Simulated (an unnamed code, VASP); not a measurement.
## Two plane-wave programs on MgSe

```
CELL_PARAMETERS angstrom
4.08300 0.00000 0.00000
-2.04150 3.53598 0.00000
0.00000 0.00000 28.00000
ATOMIC_POSITIONS crystal
Mg 0.33333 0.66667 0.51275
Se 0.66667 0.33333 0.48725
```

Alike in both runs: task single point; functional PBE; dispersion D3(BJ); k mesh 6 × 6 × 1; occupations gaussian, width 0.02 eV; no spin polarisation.

|  | VASP | unnamed code |
| --- | --- | --- |
| version | VASP 6.6.1 | unnamed code |
| potentials or method | VASP PAW PBE potentials, release 64 (Mg, Se) | scalar-relativistic, plane waves, PAW |
| plane-wave cutoff (eV) | 520 | 420 |
| valence electrons in the cell | 8 | 26 |

|  | VASP | unnamed code | unnamed code less VASP |
| --- | --- | --- | --- |
| gap on the k mesh at the Fermi level (eV) | 2.45 | 2.46 | +0.009 |
| least direct gap on the mesh (eV) | 2.45 | 2.46 | +0.009 |
| rms of the force components (eV/Å) | 0.262 | 0.258 | -0.0046 |

Atom by atom the forces differ by 0.005 eV/Å (rms over components). VASP's potentials hold 8 valence electrons a cell and the unnamed code's 26, so a difference there can come from the potentials and not from the codes.

Time and hardware:

|  | VASP | unnamed code |
| --- | --- | --- |
| wall time | not given | 6.8 s |
| run on | 1 core | 1 thread |
| processor | Intel Xeon 8259CL | Arm Neoverse V1 |
| launch command | `mpirun -np 1 vasp_std > vasp.out` | `dft run input.yaml --threads 1 --pin off --max-ram 3072MiB --backend cpu --events-out ev --progress --plain --runs-dir out` |

Each run was timed once on a shared host, so it is rough. A run may also have computed things that aren't shown. The unnamed code was a development build. These times show the scale of the cost.
